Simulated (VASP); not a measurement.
# CdTe (F-43m) in VASP: relaxation of cell and atoms with PBE

Aim: the relaxation of cell and atoms of CdTe with PBE.

Program: VASP 6.6.1. These are calculated values, not measurements. Logs are shortened: lines on timing, memory, paths and dates and some standing lists are left out, and cuts for length are marked.

**1. The cell of the first run**

It takes space group F-43m (No. 216, cubic). Conventional cell: a = 6.619 Å, b = 6.619 Å, c = 6.619 Å, α = 90.00°, β = 90.00°, γ = 90.00°. Cd (site symmetry -43m) has 4 Te at 2.87 Å within 3.8 Å. Within 3.8 Å of Te (site symmetry -43m) lie 4 Cd at 2.87 Å.

**2. Relaxation of cell and atoms, PBE**

File INCAR:

```
PREC = Accurate
ENCUT = 500
EDIFF = 1E-7
ISMEAR = 0
SIGMA = 0.02
LREAL = False
LASPH = True
NELM = 120
ALGO = Normal
ISIF = 3
LWAVE = False
LCHARG = False
GGA = PE
IBRION = 2
NSW = 100
EDIFFG = -0.005
GGA_COMPAT = False
NELMIN = 4
```

File KPOINTS:

```
Automatic mesh
0
Gamma
  10 10 10
```

File POSCAR:

```
CdTe
1.0
    0.0000000000      3.3096311664      3.3096311664
    3.3096311664      0.0000000000      3.3096311664
    3.3096311664      3.3096311664      0.0000000000
Cd Te
1 1
Direct
    0.0000000000      0.0000000000      0.0000000000
    0.7500000000      0.7500000000      0.7500000000
```

Potentials or basis: VASP PAW PBE potentials, release 64 (Cd, Te).

Started as:

```bash
$ cat potpaw_PBE.64/Cd/POTCAR potpaw_PBE.64/Te/POTCAR > POTCAR
$ mpirun -np 1 vasp_std > vasp.out
```

OUTCAR:

```text
PREC = Accurate
   ENCUT = 500
   EDIFF = 1E-7
   ISMEAR = 0
   LREAL = False
   LASPH = True
   NELM = 120
   ISIF = 3
   GGA = PE
   IBRION = 2
   NSW = 100
   EDIFFG = -0.005
   NELMIN = 4

 ion  position               nearest neighbor table
   1  0.000  0.000  0.000-   2 2.87   2 2.87   2 2.87   2 2.87
   2  0.750  0.750  0.750-   1 2.87   1 2.87   1 2.87   1 2.87

  LATTYP: Found a face centered cubic cell.
 ALAT       =     6.6192623328

  Lattice vectors:

 A1 = (   0.0000000000,   3.3096311664,   3.3096311664)
 A2 = (   3.3096311664,   0.0000000000,   3.3096311664)
 A3 = (   3.3096311664,   3.3096311664,   0.0000000000)

Analysis of symmetry for initial positions (statically):
=====================================================================
 Subroutine PRICEL returns:
 Original cell was already a primitive cell.

 Routine SETGRP: Setting up the symmetry group for a
 face centered cubic supercell.

 Subroutine GETGRP returns: Found 24 space group operations
 (whereof 24 operations were pure point group operations)
 out of a pool of 48 trial point group operations.

The static configuration has the point symmetry T_d .

Analysis of symmetry for dynamics (positions and initial velocities):
=====================================================================
 Subroutine PRICEL returns:
 Original cell was already a primitive cell.

 Routine SETGRP: Setting up the symmetry group for a
 face centered cubic supercell.

 Subroutine GETGRP returns: Found 24 space group operations
 (whereof 24 operations were pure point group operations)
 out of a pool of 48 trial point group operations.

The dynamic configuration has the point symmetry T_d .

 Subroutine INISYM returns: Found 24 space group operations
 (whereof 24 operations are pure point group operations),
 and found     1 'primitive' translations

----------------------------------------------------------------------------------------

                                     Primitive cell

  volume of cell :      72.5051

  direct lattice vectors                    reciprocal lattice vectors
     0.000000000  3.309631166  3.309631166    -0.151074236  0.151074236  0.151074236
     3.309631166  0.000000000  3.309631166     0.151074236 -0.151074236  0.151074236
     3.309631166  3.309631166  0.000000000     0.151074236  0.151074236 -0.151074236

  length of vectors
     4.680525282  4.680525282  4.680525282     0.261668253  0.261668253  0.261668253

  position of ions in fractional coordinates (direct lattice)
     0.000000000  0.000000000  0.000000000
     0.750000000  0.750000000  0.750000000

  ion indices of the primitive-cell ions
   primitive index   ion index
                 1           1
                 2           2

----------------------------------------------------------------------------------------

 KPOINTS: Automatic mesh

Automatic generation of k-mesh.
 Grid dimensions read from file:
 generate k-points for:   10   10   10

 Generating k-lattice:

  Cartesian coordinates                     Fractional coordinates (reciprocal lattice)
    -0.015107424  0.015107424  0.015107424     0.100000000  0.000000000  0.000000000
     0.015107424 -0.015107424  0.015107424     0.000000000  0.100000000  0.000000000
     0.015107424  0.015107424 -0.015107424     0.000000000  0.000000000  0.100000000

  Length of vectors
     0.026166825  0.026166825  0.026166825

  Shift w.r.t. Gamma in fractional coordinates (k-lattice)
     0.000000000  0.000000000  0.000000000
[... 54 lines left out ...]
   NSW    =    100    number of steps for IOM
   IBRION =      2    ionic relax: 0-MD 1-quasi-New 2-CG
   NFREE  =      1    steps in history (QN), initial steepest desc. (CG)
   ISIF   =      3    stress and relaxation
   ISYM   =      2    0-nonsym 1-usesym 2-fastsym
   POTIM  = 0.5000    time-step for ionic-motion
   TEBEG  =    0.0;   TEEND  =   0.0 temperature during run
   PSTRESS=    0.0 pullay stress
   NELECT =      18.0000    total number of electrons
   NUPDOWN=      -1.0000    fix difference up-down
   EMIN   =  10.00;   EMAX   =-10.00  energy-range for DOS
   EFERMI =   0.00;   METHOD = LEGACY
   ISMEAR =     0;   SIGMA  =   0.02  broadening in eV -4-tet -1-fermi 0-gaus
   EFERMI_NEDOS =   21; number of points for ismear=-14 and -15
   IALGO  =     38    algorithm
   IMIX   =      4    mixing-type and parameters
     AMIX     =   0.40;   BMIX     =  1.00
     AMIX_MAG =   1.60;   BMIX_MAG =  1.00
  volume/ion in A,a.u.               =      36.25       244.64
  Fermi-wavevector in a.u.,A,eV,Ry     =   1.028907  1.944352 14.403799  1.058649
  Thomas-Fermi vector in A             =   2.162927
   LORBIT       =      0    0 simple, 1 ext, 2 COOP (PROOUT), +10 PAW based schemes
   GGA     = PE    functional components
   LHFCALC =     F    Hartree Fock is set to
   AEXX    =    0.0000 exact exchange contribution
   IVDW    =     0    specifies the selected vdW correction
   LEPSILON=     F    determine dielectric tensor
   LRPA    =     F    only Hartree local field effects (RPA)
 conjugate gradient relaxation of ions
 non-spin polarized calculation
 Gauss-broadening in eV      SIGMA  =   0.02
  energy-cutoff  :      500.00
  volume of cell :       72.51
 maximum number of plane-waves:      1856
 NGX is ok and might be reduce to    36
   NGX = 17   NGY = 17   NGZ = 17

--------------------------------------- Ionic step        1  -------------------------------------------

 number of electron      18.0000006 magnetization

 Free energy of the ion-electron system (eV)
  ---------------------------------------------------
  ext. energy  EPLUGINS =         0.00000000
  ---------------------------------------------------
  free energy    TOTEN  =        -4.81279979 eV

  energy without entropy =       -4.81279979  energy(sigma->0) =       -4.81279979

------------------------ aborting loop because EDIFF is reached ----------------------------------------

  FORCE on cell =-STRESS in cart. coord.  units (eV):
  Direction    XX          YY          ZZ          XY          YZ          ZX
  --------------------------------------------------------------------------------------
  -------------------------------------------------------------------------------------
  Total        0.0386676      0.0386676      0.0386676     -0.0000000      0.0000000     -0.0000000
  in kB        0.8544557      0.8544557      0.8544557     -0.0000000      0.0000000     -0.0000000
  external PRESSURE =       0.8544557 kB  Pullay stress =       0.0000000 kB

 VOLUME and BASIS-vectors are now :
 -----------------------------------------------------------------------------
  energy-cutoff  :      500.00
  volume of cell :       72.51
      direct lattice vectors                 reciprocal lattice vectors
     0.000000000  3.309631166  3.309631166    -0.151074236  0.151074236  0.151074236
     3.309631166  0.000000000  3.309631166     0.151074236 -0.151074236  0.151074236
     3.309631166  3.309631166  0.000000000     0.151074236  0.151074236 -0.151074236

 POSITION                                       TOTAL-FORCE (eV/Angst)
 -----------------------------------------------------------------------------------
      0.00000      0.00000      0.00000        -0.000000     -0.000000     -0.000000
      4.96445      4.96445      4.96445         0.000000      0.000000      0.000000
 -----------------------------------------------------------------------------------
    total drift:                               -0.000000     -0.000000      0.000000

  FREE ENERGIE OF THE ION-ELECTRON SYSTEM (eV)
  ---------------------------------------------------
  free  energy   TOTEN  =        -4.8127997877 eV

  energy  without entropy=       -4.8127997877  energy(sigma->0) =       -4.81279979

--------------------------------------- Ionic step        2  -------------------------------------------

 number of electron      18.0000006 magnetization

 Free energy of the ion-electron system (eV)
  ---------------------------------------------------
  ext. energy  EPLUGINS =         0.00000000
  ---------------------------------------------------
  free energy    TOTEN  =        -4.81284420 eV

  energy without entropy =       -4.81284420  energy(sigma->0) =       -4.81284420

 E-fermi :   1.9139     XC(G=0):  -8.2949

 val. band max:        1.7694486610   @ k =   0.0000   0.0000   0.0000
 cond. band min:       2.3428470763   @ k =   0.0000   0.0000   0.0000
 fundamental gap:      0.5733984153
 Fermi energy:         1.9138681702

 k-point     1 :       0.0000    0.0000    0.0000
  band No.  band energies     occupation
      1      -9.0479      2.00000
      2      -6.3105      2.00000
      3      -6.3105      2.00000
      4      -6.3105      2.00000
      5      -6.0959      2.00000
      6      -6.0959      2.00000
      7       1.7694      2.00000
      8       1.7694      2.00000
      9       1.7694      2.00000
     10       2.3428      0.00000
     11       6.4105      0.00000
     12       6.4105      0.00000
     13       6.4105      0.00000
[... 354 lines left out ...]
  band No.  band energies     occupation
      1      -8.6906      2.00000
      2      -6.2160      2.00000
      3      -6.2100      2.00000
      4      -6.1541      2.00000
      5      -6.0769      2.00000
      6      -5.8612      2.00000
      7      -1.6794      2.00000
      8       0.2685      2.00000
      9       0.4277      2.00000
     10       4.6352      0.00000
     11       5.1181      0.00000
     12       8.3764      0.00000
     13       9.0430      0.00000

 [... further k-points ...]
[... 5 lines left out ...]
  --------------------------------------------------------------------------------------
  -------------------------------------------------------------------------------------
  Total       -0.0053622     -0.0053622     -0.0053622     -0.0000000      0.0000000      0.0000000
  in kB       -0.1181598     -0.1181598     -0.1181598     -0.0000000      0.0000000      0.0000000
  external PRESSURE =      -0.1181598 kB  Pullay stress =       0.0000000 kB

 VOLUME and BASIS-vectors are now :
 -----------------------------------------------------------------------------
  energy-cutoff  :      500.00
  volume of cell :       72.71
      direct lattice vectors                 reciprocal lattice vectors
    -0.000000000  3.312718109  3.312718109    -0.150933458  0.150933458  0.150933458
     3.312718109  0.000000000  3.312718109     0.150933458 -0.150933458  0.150933458
     3.312718109  3.312718109  0.000000000     0.150933458  0.150933458 -0.150933458

 POSITION                                       TOTAL-FORCE (eV/Angst)
 -----------------------------------------------------------------------------------
      6.62544      6.62544      6.62544        -0.000000     -0.000000     -0.000000
      4.96908      4.96908      4.96908         0.000000      0.000000      0.000000
 -----------------------------------------------------------------------------------
    total drift:                               -0.000000     -0.000000      0.000000

  FREE ENERGIE OF THE ION-ELECTRON SYSTEM (eV)
  ---------------------------------------------------
  free  energy   TOTEN  =        -4.8128441950 eV

  energy  without entropy=       -4.8128441950  energy(sigma->0) =       -4.81284420

 reached required accuracy - stopping structural energy minimisation
```

Wall time 52 s (1 thread of Intel Xeon (Emerald Rapids), shared host); peak memory 0.24 GiB.

What came out:

- Free energy: -4.8128 eV
- Relaxed volume: 36.35 Å³/atom
- Relaxed cell: a = 4.685 Å, b = 4.685 Å, c = 4.685 Å, α = 60.00°, β = 60.00°, γ = 60.00°
- Space group after relaxing (to 0.1 Å): F-43m (No. 216)
- Energy gained by relaxing: 0.0 meV/atom
- Ionic steps: 2
- Pressure after relaxing: 0.0 GPa
- Band gap on the k mesh: 0.57 eV

Final structure:
```cif
data_structure
_symmetry_space_group_name_H-M 'P 1'
_symmetry_Int_Tables_number 1
_cell_length_a 4.6849
_cell_length_b 4.6849
_cell_length_c 4.6849
_cell_angle_alpha 60.000
_cell_angle_beta 60.000
_cell_angle_gamma 60.000
_cell_volume 72.71
loop_
_atom_site_label
_atom_site_type_symbol
_atom_site_fract_x
_atom_site_fract_y
_atom_site_fract_z
_atom_site_occupancy
Cd1 Cd 0.00000 0.00000 0.00000 1
Te1 Te 0.75000 0.75000 0.75000 1
```

Levels at points of the mesh, in eV from the valence-band top:
```
           k point  band 5  band 6  band 7  band 8  band 9  band 10  band 11  band 12  band 13
(0.00, 0.00, 0.00)   -7.87   -7.87    0.00    0.00    0.00     0.57     4.64     4.64     4.64
(0.50, 0.00, 0.00)   -7.86   -7.56   -4.06   -0.68   -0.68     1.75     5.21     5.21     7.00
(0.50, 0.50, 0.00)   -7.84   -7.45   -4.00   -1.65   -1.65     2.67     2.75     8.50     8.80
```

Caveat: semilocal functionals underestimate gaps, and a narrow one can read as zero; spin-orbit coupling is left out, which moves the levels of the heavy elements.
